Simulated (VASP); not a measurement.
Write the native input for VASP 6.6.1 that does the following.

```
Task                   : single point
Functional             : PBEsol
Potentials or basis    : VASP PAW PBE potentials, release 64 (Mg, S)
Cutoff                 : 600 eV
k mesh                 : 6 × 4 × 6
Occupations            : gaussian, width 0.02 eV
Spin                   : no spin polarisation
Dipole correction      : no
Further INCAR settings : ALGO = Normal; EDIFF = 1e-06; NBANDS = 16
```

The structure of MgS lies in POSCAR:

```
MgS
1.0
    3.8678741000      0.0000000000      0.0000000000
    0.0000000000      5.4700000000      0.0000000000
    0.0000000000      0.0000000000      4.1310586272
Mg S
2 2
Direct
    0.0000000000     -0.0073205983      0.0000000000
    0.5000000000      0.4926794017      0.5000000000
    0.5000000000      0.2573205983      0.0000000000
    0.0000000000      0.7573205983      0.5000000000
```

One way to write it, as run:

INCAR

```
SYSTEM = MgS
  ALGO = Normal
  EDIFF = 1E-6
  ENCUT = 600
  GGA = PS
  GGA_COMPAT = .False.
  ISIF = 2
  ISMEAR = 0
  LASPH = .True.
  LCHARG = .False.
  LREAL = .False.
  LWAVE = .False.
  NBANDS = 16
  NELM = 120
  PREC = Accurate
  SIGMA = 0.02
```

KPOINTS

```
k-points
0
Gamma
  6 4 6
  0 0 0
```

Potentials or basis: VASP PAW PBE potentials, release 64 (Mg, S).

Command:

```sh
$ cat potpaw_PBE.64/Mg/POTCAR potpaw_PBE.64/S/POTCAR > POTCAR
$ mpirun -np 1 vasp_std > vasp.out
```

It gave:

```
Pressure               : 1.7 GPa
Band gap on the k mesh : 3.23 eV
```

Caveat: the PAW data sets were made with another functional, which shifts forces and pressure a little.

It took 52 s on 1 thread of Intel(R) Xeon(R) Processor (Emerald Rapids), with other jobs on the host, peak memory 0.26 GiB.
